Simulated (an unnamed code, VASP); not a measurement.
# One calculation of CsCl, two programs

File INCAR:

```
SYSTEM = CsCl
ALGO     = Normal         ! electronic algorithm
EDIFF    = 1E-8           ! SCF threshold, eV
ENCUT    = 400            ! plane-wave cutoff, eV
GGA      = CA             ! functional
GGA_COMPAT= .False.      
ISIF     = 2              ! what is computed and relaxed
ISMEAR   = -1             ! smearing method
LASPH    = .True.         ! aspherical terms in the spheres
LCHARG   = .False.        ! write CHGCAR
LEFG     = .True.       
LREAL    = .False.        ! projectors in reciprocal space
LWAVE    = .False.        ! write WAVECAR
NBANDS   = 15             ! bands
NELM     = 120            ! most SCF steps
PREC     = Accurate       ! precision mode
SIGMA    = 0.02           ! smearing width, eV
```

The input KPOINTS:

```
k-points
0
Gamma
  6 6 6
  0 0 0
```

POSCAR

```
CsCl
1.0
   -0.0702000000      3.4749000000      3.4749000000
    3.4749000000     -0.0702000000      3.4749000000
    3.4749000000      3.4749000000     -0.0702000000
Cs Cl
1 1
Direct
    0.0000000000      0.0000000000      0.0000000000
    0.5000000000      0.5000000000      0.5000000000
```

Input for the unnamed code:

```yaml
crystal:
  lattice:
    - [-0.0702, 3.4749, 3.4749]
    - [3.4749, -0.0702, 3.4749]
    - [3.4749, 3.4749, -0.0702]
  atoms:
    - { symbol: Cs, position: [0.0, 0.0, 0.0] }
    - { symbol: Cl, position: [0.5, 0.5, 0.5] }
kpoints:
  mp_grid: { grid: [6, 6, 6] }
scf:
  occupations: { method: fermi_dirac, width: 0.02 }
hamiltonian:
  xc: lda
  pseudopotentials: { kind: all_electron, datasets: crystal }
output:
  forces: true
  stress: true
  eigenvalues: true
  efg: { contact_densities: true }
```

Change from the starting cell: equal xy, yz and zx shear strains of -2 %, crystal datasets.

Alike in both runs: task electric field gradients; functional LDA; k mesh 6 × 6 × 6; occupations fermi-dirac, width 0.02 eV; no spin polarisation.

|  | VASP | unnamed code |
| --- | --- | --- |
| version | VASP 6.6.1 | unnamed code |
| potentials or method | VASP PAW LDA potentials, release 64 (Cs_sv, Cl), cutoff 400 eV | all-electron PAW with datasets made for the crystal, scalar-relativistic |

The unnamed code gave:

```
gap on the k mesh at the Fermi level (eV)                     : 4.47
pressure (GPa)                                                : -1.7
traceless stress, the component that is largest in VASP (GPa) : 0.09
size of Vzz on the site where it differs most (V/Å²)          : 9.4
```

Problem. Estimate VASP's values.

Solution. gap on the k mesh at the Fermi level (eV): 4.47; pressure (GPa): -1.7; traceless stress, the component that is largest in VASP (GPa): 0.09; size of Vzz on the site where it differs most (V/Å²): 9.0.

LDA's correlation is that of Perdew and Zunger in VASP and of Perdew and Wang (1992) in the unnamed code. The unnamed code ran all-electron here, and VASP with PAW potentials.

Neither program's run includes spin-orbit coupling.

Time and hardware:

|  | unnamed code | VASP |
| --- | --- | --- |
| wall time | 5.2 s | not given |
| run on | 1 thread | 1 core |
| processor | Arm Neoverse V2 | Intel Xeon 8259CL |
| launch command | `dft run input.yaml --threads 1 --pin off --max-ram 3072MiB --backend cpu --events-out ev --progress --plain --runs-dir out` | `mpirun -np 1 vasp_std > vasp.out` |

Each run was timed once on a shared host, so it is rough. A run may also have computed things that aren't shown. The unnamed code was a development build.
